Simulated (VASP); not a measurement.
A run of VASP 6.6.1 is set up as follows.

INCAR

```
SYSTEM = BaCaS2
ALGO     = Normal         ! electronic algorithm
EDIFF    = 1E-7           ! SCF threshold, eV
ENCUT    = 520            ! plane-wave cutoff, eV
GGA      = PS             ! functional
ISIF     = 2              ! what is computed and relaxed
ISMEAR   = -1             ! smearing method
LASPH    = .TRUE.         ! aspherical terms in the spheres
LCHARG   = .TRUE.         ! write CHGCAR
LELF     = .TRUE.         ! ELF
LREAL    = .FALSE.        ! projectors in reciprocal space
LVHAR    = .TRUE.       
LWAVE    = .FALSE.        ! write WAVECAR
NBANDS   = 24             ! bands
NELM     = 80             ! most SCF steps
PREC     = Accurate       ! precision mode
SIGMA    = 0.039          ! smearing width, eV
```

File KPOINTS:

```
k-points
0
G
  4 4 4
  0 0 0
```

Contents of POSCAR:

```
BaCaS2
1.0
    2.1373611147      1.2340060149      7.0418321914
   -2.1373611147      1.2340060149      7.0418321914
    0.0000000000     -2.4680120299      7.0418321914
Ca Ba S
1 1 2
Direct
    1.0393212817     -0.0181027466     -0.0410266174
    0.4941712257      0.5038602764      0.4997985673
    0.2476330223      0.2430998622      0.2747447431
    0.7442156942      0.7248806367      0.7611485220
```

Potentials or basis: VASP PAW PBE potentials, release 64 (Ca_sv, Ba_sv, S).

Run with:

```sh
$ cat potpaw_PBE.64/Ca_sv/POTCAR potpaw_PBE.64/Ba_sv/POTCAR potpaw_PBE.64/S/POTCAR > POTCAR
$ mpirun -np 1 vasp_std > vasp.out
```

Question: Predict the pressure.

Answer: -0.5 GPa.

Question: Estimate the largest force.

Answer: 0.871 eV/Å.

Question: What does it give for the band gap on the k mesh?

Answer: 2.03 eV (least direct gap 2.44 eV).

Stress tensor (GPa, compression positive):
```
-0.80  0.05  0.00
 0.05 -0.10 -0.55
 0.00 -0.55 -0.71
```

Caveat: the k points lie up to 0.43 Å⁻¹ apart; the atoms stand as in a frame of molecular dynamics; the PAW data sets were made with another functional, which shifts forces and pressure a little; spin-orbit coupling is left out, which moves the levels of the heavy elements. A k mesh can miss the band edges.

Run time: the PBEsol single point behind this (4 atoms in its input) took 3.8 min of wall time on one MPI rank of Intel Xeon Platinum 8259CL (Skylake/Cascade Lake). The host was shared with other jobs.
